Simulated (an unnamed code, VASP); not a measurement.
## One calculation of MgSe, two programs

```
Mg Se
1.0
     4.21950    0.00000    0.00000
    -2.10975    3.65419    0.00000
     0.00000    0.00000    6.78470
Mg Se
2 2
Direct
  0.66667 0.33333 0.49766
  0.33333 0.66667 0.99766
  0.66667 0.33333 0.87734
  0.33333 0.66667 0.37734
```

Alike in both runs: functional PBEsol; k mesh 8 × 8 × 4; occupations fermi-dirac, width 0.08 eV; no spin polarisation.

The unnamed code relaxed the structure, and its values are those at the end. VASP's run is a single point on that final structure, the one shown.

|  | VASP | unnamed code |
| --- | --- | --- |
| version | VASP 6.6.1 | unnamed code |
| potentials or method | VASP PAW PBE potentials, release 64 (Mg, Se) | PAW with the unnamed code's default frozen-core files, scalar-relativistic |
| plane-wave cutoff (eV) | 600 | 420 |
| valence electrons in the cell | 16 | 52 |

```tsv
	VASP	unnamed code	unnamed code less VASP
pressure (GPa)	0.0	0.0	0.00
```

VASP's potentials were made for PBE, not for PBEsol. With one functional, cell and mesh, what is left measures potentials, basis and numerics. VASP's potentials hold 16 valence electrons a cell and the unnamed code's 52, so a difference there can come from the potentials and not from the codes.

Cost of the runs:

|  | unnamed code | VASP |
| --- | --- | --- |
| wall time | 14 s | not given |
| run on | 2 threads | 1 core |
| processor | Arm Neoverse V2 | virtual AMD Turin |
| launch command | `dft run input.yaml --threads 2 --pin off --max-ram 5120MiB --backend cpu --events-out ev --progress --plain --runs-dir out` | `mpirun -np 1 vasp_std > vasp.out` |

Each time is that of a single run on a host shared with other jobs, which can slow it. The unnamed code's time covers its whole relaxation, of 4 steps. The unnamed code was a development build. These times show the scale of the cost.
